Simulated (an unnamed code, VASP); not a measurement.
C: VASP beside the unnamed code

```
C
1.0
     2.48330    0.00000    0.00000
    -1.24165    2.15060    0.00000
     0.00000    0.00000    4.13629
C
4
Direct
  0.33333 0.66667 0.06283
  0.66667 0.33333 0.56283
  0.33333 0.66667 0.43717
  0.66667 0.33333 0.93717
```

Alike in both runs: task single point; functional LDA; k mesh 13 × 13 × 7; occupations fermi-dirac, width 0.05 eV; no spin polarisation.

|  | VASP | unnamed code |
| --- | --- | --- |
| version | VASP 6.6.1 | unnamed code |
| potentials or method | VASP PAW LDA potentials, release 64 (C), cutoff 520 eV | plane waves (420 eV) with PAW, scalar-relativistic |
| valence electrons in the cell | 16 | 16 |

VASP gave:

| Property | Result |
| --- | --- |
| pressure (GPa) | 1.6 |

Question: Which values does the unnamed code return?

Answer: Pressure (GPa): 0.0.

LDA's correlation is that of Perdew and Zunger in VASP and of Perdew and Wang (1992) in the unnamed code.
